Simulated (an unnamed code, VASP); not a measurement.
## Two plane-wave programs on Mo

```
CELL_PARAMETERS angstrom
-1.48642 1.48642 1.52554
1.48642 -1.48642 1.52554
1.48642 1.48642 -1.52554
ATOMIC_POSITIONS crystal
Mo 0.00000 0.00000 0.00000
```

Change from the starting cell: strain -0.050 along x and y, -0.025 along z, atoms carried along.

Alike in both runs: task single point; functional PBEsol; k mesh 26 × 26 × 26; occupations gaussian, width 0.15 eV; no spin polarisation.

|  | VASP | unnamed code |
| --- | --- | --- |
| version | VASP 6.6.1 | unnamed code |
| potentials or method | VASP PAW PBE potentials, release 64 (Mo_sv) | scalar-relativistic, plane waves, PAW |
| plane-wave cutoff (eV) | 520 | 420 |
| valence electrons in the cell | 14 | 14 |

The unnamed code gave:

* gap on the k mesh at the Fermi level (eV): none
* pressure (GPa): 46.7
* traceless stress, the component that is largest in VASP (GPa): -7.30

Problem. Which values does VASP return?

Solution. gap on the k mesh at the Fermi level (eV): none; pressure (GPa): 47.7; traceless stress, the component that is largest in VASP (GPa): -7.30.

VASP's potentials were made for PBE, not for PBEsol. A gap of «none» marks a metal or a gap that the smearing closes. Both programs put the cell under a high pressure, so it lies far from rest at this level. The functional is the same, so the differences come from potentials, cutoffs and numerics.

Cost of the runs:

- unnamed code: 5.9 s of wall time on 2 threads of an Arm Neoverse V1, started by `dft run input.yaml --threads 2 --pin off --max-ram 5120MiB --backend cpu --events-out ev --progress --plain --runs-dir out`.

Each run was timed once on a host shared with other jobs, which can slow it. A run may also have computed things that aren't shown. The unnamed code was a development build. These times show the scale of the cost.
